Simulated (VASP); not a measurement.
Runs of VASP 6.6.1 on Ag2O. The structure is that of space group Pn-3m (No. 224), or close to it. The cells are those of the table. 

```csv
level,cell,pressure (GPa)
PBE,"a = 4.654 Å, 6 atoms",(b)
PBE,"a = 4.780 Å, 6 atoms",1.3
PBEsol,"a = 4.622 Å, 6 atoms",5.2
PBE,"a = 4.718 Å, 6 atoms",(a)
PBEsol,"a = 4.654 Å, 6 atoms",2.9
```

Alike in all rows: task single point; potentials or basis VASP PAW PBE potentials, release 64 (Ag, O); no spin polarisation; k mesh 6 × 6 × 6; cutoff (eV) 600; smearing fermi-dirac 0.05 eV.

Question: Estimate the missing entries.

Answer: (a) 4.7; (b) 8.9.

Caveats: the cell stands under pressure (at least some runs); the PAW data sets were made with another functional, which shifts forces and pressure a little (at least some runs).

Timing: 5 timed runs behind this (inputs of 6 atoms) took 1.8 to 2.6 min of wall time each (median 2.3 min), on one MPI rank of AMD EPYC 7R43 (Zen 3) or Intel Xeon 8259CL. The hosts were shared with other jobs.
